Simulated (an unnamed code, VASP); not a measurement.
**La3Pb: VASP beside the unnamed code**

File INCAR:

```
PREC = Accurate ; ENCUT = 520
EDIFF = 1E-6 ; ISMEAR = 1
SIGMA = 0.1 ; LREAL = False
LASPH = True ; NELM = 60
ALGO = Normal ; ISIF = 2
LWAVE = False ; LCHARG = True
GGA = CA ; LELF = True
LVHAR = True ; NBANDS = 32
```

File KPOINTS:

```
Automatic mesh
0
Gamma
  3 3 3
```

File POSCAR:

```
La3Pb
1.0
    5.1089100000      0.0397200000     -0.0183800000
    0.0397200000      5.0481200000      0.1118100000
   -0.0183800000      0.1118100000      5.0654100000
La Pb
3 1
Direct
    0.4794220200      0.5307350925      0.9932419144
    0.5172000000      0.9992900000      0.4976500000
    0.0268500000      0.4918600000      0.5118100000
    0.9739500000      0.0021900000      0.0210400000
```

Input for the unnamed code:

```yaml
crystal:
  lattice:
    - [5.10891, 0.03972, -0.01838]
    - [0.03972, 5.04812, 0.11181]
    - [-0.01838, 0.11181, 5.06541]
  atoms:
    - { symbol: La, position: [0.47942202000279655, 0.5307350925124467, 0.9932419144222945] }
    - { symbol: La, position: [0.5172, 0.99929, 0.49765] }
    - { symbol: La, position: [0.02685, 0.49186, 0.51181] }
    - { symbol: Pb, position: [0.97395, 0.00219, 0.02104] }
basis:
  ecutwfc: 540.0
  xc_grid: 2
kpoints:
  mp_grid:
    grid: [3, 3, 3]
hamiltonian:
  xc: lda
scf:
  convergence:
    dr2_threshold: 1.0e-09
  occupations:
    method: cold
output:
  forces: true
  stress: true
```

Alike in both runs: task single point; functional LDA; k mesh 3 × 3 × 3; no spin polarisation.

|  | VASP | unnamed code |
| --- | --- | --- |
| version | VASP 6.6.1 | unnamed code |
| potentials or method | VASP PAW LDA potentials, release 64 (La, Pb_d), cutoff 520 eV | plane waves, PAW |
| occupations | methfessel-paxton of order 1, width 0.1 eV | cold |
| valence electrons in the cell | 47 | 47 |

|  | VASP | unnamed code | unnamed code less VASP |
| --- | --- | --- | --- |
| pressure (GPa) | -2.8 | -2.8 | +0.05 |
| traceless stress, the component that is largest in VASP (GPa) | -0.58 | -0.62 | -0.039 |
| rms of the force components (eV/Å) | 0.243 | 0.248 | +0.0050 |

LDA's correlation is that of Perdew and Zunger in VASP and of Perdew and Wang (1992) in the unnamed code. Atom by atom the forces differ by 0.007 eV/Å (rms over components). The unnamed code's warnings: stress scf threshold loose.

The k mesh is coarse, so the values compare programs but aren't converged. Neither program's run includes spin-orbit coupling.
